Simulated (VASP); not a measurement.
# Hf (P6_3/mmc) in VASP: notebook, part 2 of 2

VASP 6.6.1. Earlier steps stand in the parts before.

## 4. Single point, PBEsol (23.76 Å³/atom)

This run uses another cell than the first one, of 23.76 Å³/atom.

Contents of INCAR:

```
SYSTEM = Hf
PREC = Accurate
ENCUT = 520
EDIFF = 1E-6
ISMEAR = 0
SIGMA = 0.1
LREAL = .FALSE.
LASPH = .TRUE.
NELM = 60
ALGO = Fast
ISIF = 2
LWAVE = .FALSE.
LCHARG = .TRUE.
GGA = PS
LELF = .TRUE.
LVHAR = .TRUE.
NBANDS = 17
```

Contents of KPOINTS:

```
Automatic mesh
0
G
  18 18 8
  0 0 0
```

Contents of POSCAR:

```
Hf
1.0
    3.2638860179      0.0000000000      0.0000000000
   -1.6319430090      2.8266082066      0.0000000000
    0.0000000000      0.0000000000      5.1512027894
Hf
2
Direct
    0.3333333333      0.6666666667      0.2500000000
    0.6666666667      0.3333333333      0.7500000000
```

On the command line:

```sh
cat potpaw_PBE.64/Hf_pv/POTCAR > POTCAR
mpirun -np 1 vasp_std > vasp.out
```

Run time: 57 s. Hardware: 1 thread of Intel Xeon 6975P-C (Granite Rapids), shared host; peak memory 0.24 GiB.

Results (log left out):

* Free energy: -20.8683 eV
* Pressure: -9.5 GPa
* Band gap on the k mesh: zero (bands 10 and 11 overlap by 1.56 eV)

Stress tensor (GPa, compression positive):
```
-9.44  0.00  0.00
 0.00 -9.44  0.00
 0.00  0.00 -9.64
```

Levels at points of the mesh, in eV from the Fermi level:
```csv
k point,band 7,band 8,band 9,band 10,band 11,band 12,band 13,band 14
"(0.00, 0.00, 0.00)",-7.18,-3.53,0.49,1.14,1.14,1.42,1.90,1.90
"(0.50, 0.00, 0.00)",-3.27,-2.55,-2.05,-0.88,0.76,0.80,1.57,5.47
"(0.00, 0.00, 0.50)",-5.30,-5.30,0.17,0.17,1.03,1.03,1.03,1.03
"(0.50, 0.00, 0.50)",-3.23,-3.23,-0.89,-0.89,1.01,1.01,2.48,2.48
```

Caveat: the cell stands under tension; the PAW data sets were made with another functional, which shifts forces and pressure a little; spin-orbit coupling is left out, which moves the levels of the heavy elements.

## 5. Single point, PBEsol (19.01 Å³/atom)

This run uses another cell than the first one, of 19.01 Å³/atom.

Contents of INCAR:

```
PREC = Accurate
ENCUT = 520
EDIFF = 1E-6
ISMEAR = 0
SIGMA = 0.1
LREAL = False
LASPH = True
NELM = 80
ALGO = Normal
ISIF = 2
LWAVE = False
LCHARG = False
GGA = PS
NBANDS = 17
```

Contents of KPOINTS:

```
regular mesh
0
Gamma
  18 18 8
```

Contents of POSCAR:

```
Hf
1.0
    3.0207030907      0.0000000000      0.0000000000
   -1.5103515453      2.6160056138      0.0000000000
    0.0000000000      0.0000000000      4.8111901546
Hf
2
Direct
    0.3333333333      0.6666666667      0.2500000000
    0.6666666667      0.3333333333      0.7500000000
```

On the command line:

```sh
cat potpaw_PBE.64/Hf_pv/POTCAR > POTCAR
mpirun -np 1 vasp_std > vasp.out
```

It took 36 s on 1 thread of Intel Xeon 6975P-C (Granite Rapids), shared host; peak memory 0.23 GiB.

It converged, with:

```
Free energy            : -20.7560 eV
Pressure               : 17.7 GPa
Band gap on the k mesh : zero (bands 10 and 11 overlap by 1.49 eV)
```

Stress tensor (GPa, compression positive):
```
17.71  0.00  0.00
 0.00 17.71  0.00
 0.00  0.00 17.54
```

Levels at points of the mesh, in eV from the Fermi level:
```tsv
k point	band 7	band 8	band 9	band 10	band 11	band 12	band 13	band 14
(0.00, 0.00, 0.00)	-7.94	-4.29	1.17	1.17	1.30	1.43	2.17	2.17
(0.50, 0.00, 0.00)	-3.65	-3.44	-2.83	-0.40	0.74	1.04	1.95	7.07
(0.00, 0.00, 0.50)	-5.66	-5.66	0.05	0.05	1.06	1.06	1.06	1.06
(0.50, 0.00, 0.50)	-4.00	-4.00	-1.37	-1.37	1.86	1.86	3.02	3.02
```

Caveat: the cell stands under pressure; the PAW data sets were made with another functional, which shifts forces and pressure a little; spin-orbit coupling is left out, which moves the levels of the heavy elements.

## 6. Single point, PBEsol (19.66 Å³/atom)

This run uses another cell than the first one, of 19.66 Å³/atom.

Contents of INCAR:

```
SYSTEM = Hf
ALGO = Fast ; EDIFF = 1E-6
ENCUT = 520 ; GGA = PS
ISIF = 2 ; ISMEAR = 0
LASPH = .TRUE. ; LCHARG = .FALSE.
LREAL = .FALSE. ; LWAVE = .FALSE.
NBANDS = 17 ; NELM = 100
PREC = Accurate ; SIGMA = 0.1
```

Contents of KPOINTS:

```
k-points
0
G
  18 18 8
  0 0 0
```

Contents of POSCAR:

```
Hf
1.0
    3.0578531825      0.0000000000      0.0000000000
   -1.5289265913      2.6481785371      0.0000000000
    0.0000000000      0.0000000000      4.8550539780
Hf
2
Direct
    0.3333333333      0.6666666667      0.2500000000
    0.6666666667      0.3333333333      0.7500000000
```

Potentials or basis: VASP PAW PBE potentials, release 64 (Hf_pv).

On the command line:

```sh
cat potpaw_PBE.64/Hf_pv/POTCAR > POTCAR
mpirun -np 1 vasp_std > vasp.out
```

It took 59 s on 1 thread of Intel Xeon 6975P-C (Granite Rapids), shared host; peak memory 0.23 GiB.

It converged, with:

| Quantity | Value |
| --- | --- |
| Free energy | -20.8765 eV |
| Pressure | 12.2 GPa |
| Band gap on the k mesh | zero (bands 10 and 11 overlap by 1.51 eV) |

Levels at points of the mesh, in eV from the Fermi level:
```
           k point  band 7  band 8  band 9  band 10  band 11  band 12  band 13  band 14
(0.00, 0.00, 0.00)   -7.84   -4.17    1.16     1.17     1.17     1.45     2.13     2.13
(0.50, 0.00, 0.00)   -3.60   -3.29   -2.70    -0.52     0.73     1.01     1.89     6.79
(0.00, 0.00, 0.50)   -5.62   -5.62    0.07     0.07     1.05     1.05     1.05     1.05
(0.50, 0.00, 0.50)   -3.88   -3.88   -1.28    -1.28     1.69     1.69     2.92     2.92
```

Caveat: the cell stands under pressure; the PAW data sets were made with another functional, which shifts forces and pressure a little; spin-orbit coupling is left out, which moves the levels of the heavy elements.

## 7. Summary

```csv
cell,gap on the mesh (eV),pressure (GPa)
"a = 3.190, b = 3.190, c = 5.050 Å, angles 90.0, 90.0, 120.0°, 2 atoms",none,-3.5
"a = 3.224, b = 3.224, c = 5.088 Å, angles 90.0, 90.0, 120.0°, 2 atoms",none,-6.3
"a = 3.264, b = 3.264, c = 5.151 Å, angles 90.0, 90.0, 120.0°, 2 atoms",none,-9.5
"a = 3.021, b = 3.021, c = 4.811 Å, angles 90.0, 90.0, 120.0°, 2 atoms",none,17.7
"a = 3.058, b = 3.058, c = 4.855 Å, angles 90.0, 90.0, 120.0°, 2 atoms",none,12.2
```

Alike in all rows: task single point; level PBEsol; potentials or basis VASP PAW PBE potentials, release 64 (Hf_pv); no spin polarisation; k mesh 18 × 18 × 8; cutoff (eV) 520; smearing gaussian 0.1 eV.

Caveats: the PAW data sets were made with another functional, which shifts forces and pressure a little; spin-orbit coupling is left out, which moves the levels of the heavy elements; the cell stands under tension (at least some runs); the cell stands under pressure (at least some runs).

Absolute energies hang on the potentials; compare differences alone.
